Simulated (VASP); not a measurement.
Set up this calculation in VASP 6.6.1, as the native input.

| Property | Result |
| --- | --- |
| Task | single point |
| Functional | PBE |
| Potentials or basis | VASP PAW PBE potentials, release 64 (Be, S) |
| Cutoff | 520 eV |
| k mesh | 10 × 10 × 10 |
| Occupations | fermi-dirac, width 0.02 eV |
| Spin | no spin polarisation |
| Dipole correction | no |
| Further INCAR settings | ALGO = Normal; EDIFF = 1e-06; NBANDS = 11 |

The structure of BeS lies in POSCAR:

```
BeS
1.0
    0.0000000000      2.3315788965      2.3315788965
    2.3315788965      0.0000000000      2.3315788965
    2.3315788965      2.3315788965      0.0000000000
Be S
1 1
Direct
    0.0000000000      0.0000000000      0.0000000000
    0.2500000000      0.2500000000      0.2500000000
```

This cell differs from its parent crystal: strain -4.2%.

These files were run (other wordings do the same):

INCAR

```
PREC = Accurate
ENCUT = 520
EDIFF = 1E-6
ISMEAR = -1
SIGMA = 0.02
LREAL = F
LASPH = T
NELM = 100
ALGO = Normal
ISIF = 2
LWAVE = F
LCHARG = F
GGA = PE
NBANDS = 11
```

KPOINTS

```
regular mesh
0
Gamma
  10 10 10
```

Potentials or basis: VASP PAW PBE potentials, release 64 (Be, S).

Run with:

```sh
$ cat potpaw_PBE.64/Be/POTCAR potpaw_PBE.64/S/POTCAR > POTCAR
$ mpirun -np 1 vasp_std > vasp.out
```

Results of the run:

| Item | Value |
| --- | --- |
| Pressure | 16.0 GPa |
| Band gap on the k mesh | 2.81 eV (least direct gap 5.59 eV) |

Caveat: the cell differs from its parent crystal (strain -4.2%); the cell stands under pressure.

Wall time 21 s on 1 thread of Intel(R) Xeon(R) Platinum 8488C (Sapphire Rapids) (shared host), peak memory 0.15 GiB.
